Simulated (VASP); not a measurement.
# Al4B3P (I-42m) in VASP: single point with PBE

Aim: the single point of Al4B3P with PBE.

Everything below comes from runs of VASP 6.6.1. Logs are shortened: lines on timing, memory, paths and dates and some standing lists are left out, and cuts for length are marked.

### Step 1. The cell of the first run

Symmetry: I-42m, No. 121, tetragonal system. Conventional cell: a = 5.617 Å, b = 5.617 Å, c = 7.870 Å, α = 90.00°, β = 90.00°, γ = 90.00°. Al (site symmetry m) has 3 B at 2.13 to 2.22 Å and 1 P at 2.45 Å within 2.8 Å. Within 2.9 Å of B (site symmetry -42m) lie 4 Al at 2.22 Å. B (site symmetry -4) has 4 Al at 2.13 Å within 2.8 Å. P (site symmetry -42m) has 8 Al at 2.45 to 3.28 Å and 8 B at 3.43 Å within 3.5 Å.

### Step 2. Single point, PBE

The input, INCAR:

```
PREC = Accurate
ENCUT = 500
EDIFF = 1E-6
ISMEAR = 0
SIGMA = 0.2
LREAL = False
LASPH = True
NELM = 120
ALGO = Normal
ISIF = 2
LWAVE = False
LCHARG = True
GGA = PE
LELF = True
LVHAR = True
NBANDS = 23
GGA_COMPAT = False
```

The input, KPOINTS:

```
Automatic mesh
0
Gamma
  5 5 5
```

The input, POSCAR:

```
Al4B3P
1.0
   -2.8082659913      2.8082659913      3.9348379588
    2.8082659913     -2.8082659913      3.9348379588
    2.8082659913      2.8082659913     -3.9348379588
Al B P
4 3 1
Direct
    0.1119589120      0.1119589120      0.5347973388
    0.5771615732      0.5771615732      0.4652026612
    0.4228384268      0.8880410880      0.0000000000
    0.8880410880      0.4228384268      0.0000000000
    0.5000000000      0.5000000000      0.0000000000
    0.7500000000      0.2500000000      0.5000000000
    0.2500000000      0.7500000000      0.5000000000
    0.0000000000      0.0000000000      0.0000000000
```

Potentials or basis: VASP PAW PBE potentials, release 64 (Al, B, P).

On the command line:

```sh
cat potpaw_PBE.64/Al/POTCAR potpaw_PBE.64/B/POTCAR potpaw_PBE.64/P/POTCAR > POTCAR
mpirun -np 1 vasp_std > vasp.out
```

OUTCAR:

```text
PREC = Accurate
   ENCUT = 500
   EDIFF = 1E-6
   ISMEAR = 0
   LREAL = False
   LASPH = True
   NELM = 120
   ISIF = 2
   GGA = PE

 ion  position               nearest neighbor table
   1  0.112  0.112  0.535-   6 2.13   7 2.13   5 2.22   8 2.45   3 3.18   4 3.18   4 3.18   3 3.18

   2  0.577  0.577  0.465-   6 2.13   7 2.13   5 2.22   8 2.45   3 3.18   4 3.18   3 3.18   4 3.18

   3  0.423  0.888  0.000-   6 2.13   7 2.13   5 2.22   8 2.45   2 3.18   1 3.18   2 3.18   1 3.18

   4  0.888  0.423  0.000-   7 2.13   6 2.13   5 2.22   8 2.45   1 3.18   1 3.18   2 3.18   2 3.18

   5  0.500  0.500  0.000-   1 2.22   2 2.22   3 2.22   4 2.22
   6  0.750  0.250  0.500-   1 2.13   2 2.13   4 2.13   3 2.13
   7  0.250  0.750  0.500-   1 2.13   2 2.13   3 2.13   4 2.13
   8  0.000  0.000  0.000-   1 2.45   3 2.45   4 2.45   2 2.45

  LATTYP: Found a body centered tetragonal cell.
 ALAT       =     5.6165319826
 C/A-ratio  =     1.4011628425

  Lattice vectors:

 A1 = (  -2.8082659913,   2.8082659913,   3.9348379588)
 A2 = (   2.8082659913,  -2.8082659913,   3.9348379588)
 A3 = (   2.8082659913,   2.8082659913,  -3.9348379588)

Analysis of symmetry for initial positions (statically):
=====================================================================
 Subroutine PRICEL returns:
 Original cell was already a primitive cell.

 Routine SETGRP: Setting up the symmetry group for a
 body centered tetragonal supercell.

 Subroutine GETGRP returns: Found  8 space group operations
 (whereof  8 operations were pure point group operations)
 out of a pool of 16 trial point group operations.

The static configuration has the point symmetry D_2d.

Analysis of symmetry for dynamics (positions and initial velocities):
=====================================================================
 Subroutine PRICEL returns:
 Original cell was already a primitive cell.

 Routine SETGRP: Setting up the symmetry group for a
 body centered tetragonal supercell.
[... 105 lines left out ...]
   LNONCOLLINEAR =      F non collinear calculations
   LSORBIT =      F    spin-orbit coupling
   LASPH  =      T    aspherical Exc in radial PAW
   ENCUT  =  500.0 eV  36.75 Ry    6.06 a.u.  10.19 10.19 10.19*2*pi/ulx,y,z
   NELM   =    120;   NELMIN=  2; NELMDL= -5     # of ELM steps
   EDIFF  = 0.1E-05   stopping-criterion for ELM
   LREAL  =      F    real-space projection
   EDIFFG = 0.1E-04   stopping-criterion for IOM
   NSW    =      0    number of steps for IOM
   IBRION =     -1    ionic relax: 0-MD 1-quasi-New 2-CG
   NFREE  =      0    steps in history (QN), initial steepest desc. (CG)
   ISIF   =      2    stress and relaxation
   ISYM   =      2    0-nonsym 1-usesym 2-fastsym
   POTIM  = 0.5000    time-step for ionic-motion
   TEBEG  =    0.0;   TEEND  =   0.0 temperature during run
   PSTRESS=    0.0 pullay stress
   NELECT =      26.0000    total number of electrons
   NUPDOWN=      -1.0000    fix difference up-down
   EMIN   =  10.00;   EMAX   =-10.00  energy-range for DOS
   EFERMI =   0.00;   METHOD = LEGACY
   ISMEAR =     0;   SIGMA  =   0.20  broadening in eV -4-tet -1-fermi 0-gaus
   EFERMI_NEDOS =   21; number of points for ismear=-14 and -15
   IALGO  =     38    algorithm
   IMIX   =      4    mixing-type and parameters
     AMIX     =   0.40;   BMIX     =  1.00
     AMIX_MAG =   1.60;   BMIX_MAG =  1.00
  volume/ion in A,a.u.               =      15.52       104.71
  Fermi-wavevector in a.u.,A,eV,Ry     =   0.972250  1.837287 12.861193  0.945271
  Thomas-Fermi vector in A             =   2.102534
   LORBIT       =      0    0 simple, 1 ext, 2 COOP (PROOUT), +10 PAW based schemes
   GGA     = PE    functional components
   LHFCALC =     F    Hartree Fock is set to
   AEXX    =    0.0000 exact exchange contribution
   IVDW    =     0    specifies the selected vdW correction
   LEPSILON=     F    determine dielectric tensor
   LRPA    =     F    only Hartree local field effects (RPA)
 non-spin polarized calculation
 Gauss-broadening in eV      SIGMA  =   0.20
  energy-cutoff  :      500.00
  volume of cell :      124.13
 maximum number of plane-waves:      3182
 NGX is ok and might be reduce to    42

 number of electron      26.0000000 magnetization

 Free energy of the ion-electron system (eV)
  ---------------------------------------------------
  ext. energy  EPLUGINS =         0.00000000
  ---------------------------------------------------
  free energy    TOTEN  =       -35.89728663 eV

  energy without entropy =      -35.82664094  energy(sigma->0) =      -35.86196379

 E-fermi :   5.0803     XC(G=0):  -9.8015

 val. band max:        5.0703634225   @ k =   0.2000   0.2000  -0.0000
 cond. band min:       5.0898549460   @ k =   0.4000   0.0000   0.0000
 fundamental gap:      0.0194915235
 Fermi energy:         5.0802630708

 k-point     1 :       0.0000    0.0000    0.0000
  band No.  band energies     occupation
      1      -6.3363      2.00000
      2      -2.7654      2.00000
      3      -1.2303      2.00000
      4       0.0829      2.00000
      5       0.5351      2.00000
      6       0.5351      2.00000
[... 457 lines left out ...]
     22      10.6596      0.00000
     23      11.6989      0.00000

------------------------ aborting loop because EDIFF is reached ----------------------------------------

  FORCE on cell =-STRESS in cart. coord.  units (eV):
  Direction    XX          YY          ZZ          XY          YZ          ZX
  --------------------------------------------------------------------------------------
  -------------------------------------------------------------------------------------
  Total       -0.0771809     -0.0771809      0.0040807      0.0000000      0.0000000      0.0000000
  in kB       -0.9962248     -0.9962248      0.0526718      0.0000000      0.0000000      0.0000000
  external PRESSURE =      -0.6465926 kB  Pullay stress =       0.0000000 kB

 VOLUME and BASIS-vectors are now :
 -----------------------------------------------------------------------------
  energy-cutoff  :      500.00
  volume of cell :      124.13
      direct lattice vectors                 reciprocal lattice vectors
    -2.808265991  2.808265991  3.934837959     0.000000000  0.178045812  0.127070036
     2.808265991 -2.808265991  3.934837959     0.178045812  0.000000000  0.127070036
     2.808265991  2.808265991 -3.934837959     0.178045812  0.178045812  0.000000000

 POSITION                                       TOTAL-FORCE (eV/Angst)
 -----------------------------------------------------------------------------------
      1.50185      1.50185     -1.22326         0.011368      0.011368     -0.002506
      1.30641      1.30641      2.71158        -0.011368     -0.011368     -0.002506
      1.30641     -1.30641      5.15810        -0.011368      0.011368      0.002506
     -1.30641      1.30641      5.15810         0.011368     -0.011368      0.002506
      0.00000      0.00000      3.93484         0.000000     -0.000000      0.000000
      0.00000      2.80827      1.96742         0.000000     -0.000000      0.000000
      2.80827      0.00000      1.96742         0.000000     -0.000000      0.000000
      0.00000      0.00000      0.00000         0.000000     -0.000000      0.000000
 -----------------------------------------------------------------------------------
    total drift:                               -0.000000     -0.000000     -0.000000

  FREE ENERGIE OF THE ION-ELECTRON SYSTEM (eV)
  ---------------------------------------------------
  free  energy   TOTEN  =       -35.8972866346 eV

  energy  without entropy=      -35.8266409421  energy(sigma->0) =      -35.86196379
```

It took 57 s on 1 thread of Intel Xeon 8481C, shared host; peak memory 0.27 GiB.

Results:

```yaml
Free_energy: -35.8973 eV
Pressure: -0.1 GPa
Largest_force: 0.016 eV/Å
Band_gap_on_the_k_mesh: zero (bands 13 and 14 overlap by 0.32 eV)
```

Forces in eV/Å, atoms in the order of the input:
```
Al   0.011  0.011 -0.003
Al  -0.011 -0.011 -0.003
Al  -0.011  0.011  0.003
Al   0.011 -0.011  0.003
B    0.000  0.000  0.000
B    0.000  0.000  0.000
B    0.000  0.000  0.000
P    0.000  0.000  0.000
```

Levels at points of the mesh, in eV from the Fermi level:
```csv
k point,band 10,band 11,band 12,band 13,band 14,band 15,band 16,band 17
"(0.00, 0.00, 0.00)",-2.71,-2.71,-2.46,-1.96,1.09,1.17,1.17,1.55
```

Caveat: semilocal functionals underestimate gaps, and a narrow one can read as zero.
